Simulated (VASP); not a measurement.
A run of VASP 6.6.1 is set up as follows.

File POSCAR:

```
HfO2
1.0
    0.0000000000      2.5575000000      2.5575000000
    2.5575000000      0.0000000000      2.5575000000
    2.5575000000      2.5575000000      0.0000000000
Hf O
1 2
Direct
    0.0000000000      0.0000000000      0.0000000000
    0.2500000000      0.2500000000      0.2500000000
    0.7500000000      0.7500000000      0.7500000000
```

File INCAR.step1:

```
SYSTEM = HfO2
PREC = Accurate ; ENCUT = 660
ISMEAR = 0 ; SIGMA = 0.05
LREAL = .FALSE. ; LASPH = .TRUE.
NELM = 120 ; NBANDS = 18
ISYM = 0 ; GGA = PE
ALGO = Normal ; EDIFF = 1E-5
LWAVE = .TRUE. ; LCHARG = .FALSE.
GGA_COMPAT = .FALSE.
```

The input INCAR.step2:

```
SYSTEM = HfO2
PREC = Accurate ; ENCUT = 660
EDIFF = 1E-6 ; ISMEAR = 0
SIGMA = 0.05 ; LREAL = .FALSE.
LASPH = .TRUE. ; NELM = 120
ALGO = Normal ; ISIF = 2
LWAVE = .FALSE. ; LCHARG = .TRUE.
METAGGA = R2SCAN ; LMIXTAU = .TRUE.
LELF = .TRUE. ; LVHAR = .TRUE.
NBANDS = 18 ; ISYM = 0
ISTART = 1 ; GGA_COMPAT = .FALSE.
```

File KPOINTS:

```
Automatic mesh
0
Gamma
  8 8 8
  0.5 0.5 0.5
```

Potentials or basis: VASP PAW PBE potentials, release 64 (Hf_pv, O).

Launch:

```bash
$ cat potpaw_PBE.64/Hf_pv/POTCAR potpaw_PBE.64/O/POTCAR > POTCAR
$ cp INCAR.step1 INCAR
$ mpirun -np 1 vasp_std > vasp.out
$ cp INCAR.step2 INCAR
$ mpirun -np 1 vasp_std > vasp.out
```

**Question.** Estimate the band gap on the k mesh.

**Answer.** 4.39 eV.

**Question.** Predict the pressure.

**Answer.** -12.3 GPa.

Caveat: the cell stands under tension; the PAW data sets were made with another functional, which shifts forces and pressure a little; spin-orbit coupling is left out, which moves the levels of the heavy elements; a shifted mesh leaves out Γ, where band edges can lie. r2SCAN opens gaps a little over a GGA but as a rule still falls short of measured ones.

Timing: the r2SCAN single point behind this (3 atoms in its input) took 59 min on one MPI rank of virtual AMD Turin. The host was shared with other jobs.
